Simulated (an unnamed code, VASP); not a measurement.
Two plane-wave programs on MoS2

The input INCAR:

```
SYSTEM = MoS2
PREC = Accurate
ENCUT = 600
EDIFF = 1E-6
ISMEAR = 0
SIGMA = 0.01
LREAL = .False.
LASPH = .True.
NELM = 100
ALGO = Normal
ISIF = 3
LWAVE = .False.
LCHARG = .False.
GGA = PE
IVDW = 12
IBRION = 2
NSW = 80
EDIFFG = -0.001
```

File KPOINTS:

```
regular mesh
0
Gamma
  12 12 3
  0 0 0
```

The input POSCAR:

```
MoS2
1.0
    3.1690000000      0.0000000000      0.0000000000
   -1.5845000000      2.7444345046      0.0000000000
    0.0000000000      0.0000000000     12.3240000000
Mo S
2 4
Direct
    0.3333333333      0.6666666667      0.2500000000
    0.6666666667      0.3333333333      0.7500000000
    0.3333333333      0.6666666667      0.6230000000
    0.6666666667      0.3333333333      0.1230000000
    0.3333333333      0.6666666667      0.8770000000
    0.6666666667      0.3333333333      0.3770000000
```

Input for the unnamed code:

```yaml
crystal:
  lattice:
    - [3.169, 0.0, 0.0]
    - [-1.5845, 2.7444345046, 0.0]
    - [0.0, 0.0, 12.324]
  atoms:
    - { symbol: Mo, position: [0.3333333333, 0.6666666667, 0.25] }
    - { symbol: Mo, position: [0.6666666667, 0.3333333333, 0.75] }
    - { symbol: S, position: [0.3333333333, 0.6666666667, 0.623] }
    - { symbol: S, position: [0.6666666667, 0.3333333333, 0.123] }
    - { symbol: S, position: [0.3333333333, 0.6666666667, 0.877] }
    - { symbol: S, position: [0.6666666667, 0.3333333333, 0.377] }
scf:
  occupations: { method: fixed }
output:
  forces: true
  stress: true
  eigenvalues: true
  write_density: true
  write_potential: true
  elf: true
  volumetric_format: npy
hamiltonian:
  xc: pbe
  dispersion: d3bj
relax:
  f_tol: 0.001
  max_steps: 60
  cell: { stress_tol: 0.03 }
kpoints:
  mp_grid: { grid: [12, 12, 3] }
```

Alike in both runs: task relaxation of cell and atoms; functional PBE; dispersion D3(BJ); k mesh 12 × 12 × 3; no spin polarisation.

|  | VASP | unnamed code |
| --- | --- | --- |
| version | VASP 6.6.1 | unnamed code |
| potentials or method | VASP PAW PBE potentials, release 64 (Mo_sv, S) | scalar-relativistic, plane waves, PAW |
| plane-wave cutoff (eV) | 600 | 420 |
| occupations | gaussian, width 0.01 eV | fixed |
| valence electrons in the cell | 52 | 52 |

|  | VASP | unnamed code | unnamed code less VASP |
| --- | --- | --- | --- |
| gap on the k mesh at the Fermi level, each at its own relaxed structure (eV) | 0.80 | 0.78 | -0.013 |
| relaxed volume (Å³/atom) | 17.29 | 17.31 | +0.018 |
| relaxed length of the cell vector where the two differ most in proportion (Å) | 12.082 | 12.089 | +0.0070 |

Time and hardware:

|  | unnamed code | VASP |
| --- | --- | --- |
| wall time | 5.6 s | not given |
| run on | 16 threads | 1 core |
| processor | Arm Neoverse V2 | Intel Xeon 6975P-C (Granite Rapids) |
| launch command | `dft run input.yaml --threads 16 --pin off --max-ram 24576MiB --backend cpu --events-out ev --progress --plain --runs-dir out` | `mpirun -np 1 vasp_std > vasp.out` |

Each run was timed once on a host shared with other jobs, which can slow it. The unnamed code's time covers its whole relaxation, of 7 steps. The unnamed code was a development build.
